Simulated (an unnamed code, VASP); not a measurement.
# SiC in VASP and in the unnamed code

```
CELL_PARAMETERS angstrom
2.97880 0.00000 0.00000
-1.48940 2.57971 0.00000
0.00000 0.00000 5.28021
ATOMIC_POSITIONS crystal
Si 0.33333 0.66667 0.00460
Si 0.66667 0.33333 0.50460
C 0.33333 0.66667 0.42525
C 0.66667 0.33333 0.92525
```

Alike in both runs: task single point; functional LDA; k mesh 12 × 12 × 6; occupations gaussian, width 0.05 eV; no spin polarisation.

|  | VASP | unnamed code |
| --- | --- | --- |
| version | VASP 6.6.1 | unnamed code |
| potentials or method | VASP PAW LDA potentials, release 64 (Si, C), cutoff 520 eV | scalar-relativistic, plane waves, PAW |
| valence electrons in the cell | 16 | 16 |

```tsv
	VASP	unnamed code	unnamed code less VASP
gap on the k mesh at the Fermi level (eV)	2.24	2.26	+0.012
least direct gap on the mesh (eV)	4.15	4.16	+0.007
pressure (GPa)	13.6	13.3	-0.28
traceless stress, the component that is largest in VASP (GPa)	-31.00	-30.72	+0.277
rms of the force components (eV/Å)	1.316	1.309	-0.0067
```

LDA's correlation is that of Perdew and Zunger in VASP and of Perdew and Wang (1992) in the unnamed code. Atom by atom the forces differ by 0.007 eV/Å (rms over components).

Run times:

|  | VASP | unnamed code |
| --- | --- | --- |
| wall time | not given | 8.6 s |
| run on | 1 core | 1 thread |
| processor | Intel Xeon 6975P-C (Granite Rapids) | Arm Neoverse N1 |
| launch command | `mpirun -np 1 vasp_std > vasp.out` | `dft run input.yaml --threads 1 --pin off --max-ram 2048MiB --backend cpu --events-out ev --progress --plain --runs-dir out` |

Each time is that of a single run on a shared host, so it is rough. A time includes anything else that the run computed. The unnamed code was a development build.
